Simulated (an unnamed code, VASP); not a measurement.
**One calculation of SnSe2, two programs**

```xyz
3
Lattice="3.6818 0.0000 0.0000 -1.8409 3.1885 0.0000 0.0000 0.0000 30.0650" Properties=species:S:1:pos:R:3 pbc="T T T"
Sn    0.0000    0.0000    9.0000
Se    0.0000    2.1257   10.6216
Se    1.8409    1.0628    7.3784
```

Change from the starting cell: hydrostatic strain -4.0%.

Alike in both runs: task single point; functional r2SCAN; k mesh 12 × 12 × 1; no spin polarisation.

|  | VASP | unnamed code |
| --- | --- | --- |
| version | VASP 6.6.1 | unnamed code |
| potentials or method | VASP PAW PBE potentials, release 64 (Sn_d, Se) | plane waves, PAW |
| plane-wave cutoff (eV) | 520 | 500 |
| occupations | gaussian, width 0.01 eV | fixed |
| valence electrons in the cell | 26 | 46 |

|  | VASP | unnamed code | unnamed code less VASP |
| --- | --- | --- | --- |
| gap on the k mesh at the Fermi level (eV) | 0.94 | 0.94 | -0.003 |
| rms of the force components (eV/Å) | 0.010 | 0.002 | -0.0078 |

VASP's potentials were made for PBE, not for r2SCAN. Atom by atom the forces differ by 0.008 eV/Å (rms over components). VASP's potentials hold 26 valence electrons a cell and the unnamed code's 46, so a difference there can come from the potentials and not from the codes.

Run times:

|  | VASP | unnamed code |
| --- | --- | --- |
| wall time | not given | 12 s |
| run on | 1 core | 2 threads |
| processor | AMD EPYC 9R45 (Zen 5) | AMD EPYC 7R13 (Zen 3) |
| launch command | `mpirun -np 1 vasp_std > vasp.out` | `dft run input.yaml --threads 2 --pin off --max-ram 20275MiB --backend cpu --events-out ev --progress --plain --runs-dir out` |

Each run was timed once on a shared host, so it is rough. A time includes anything else that the run computed. The unnamed code was a development build.
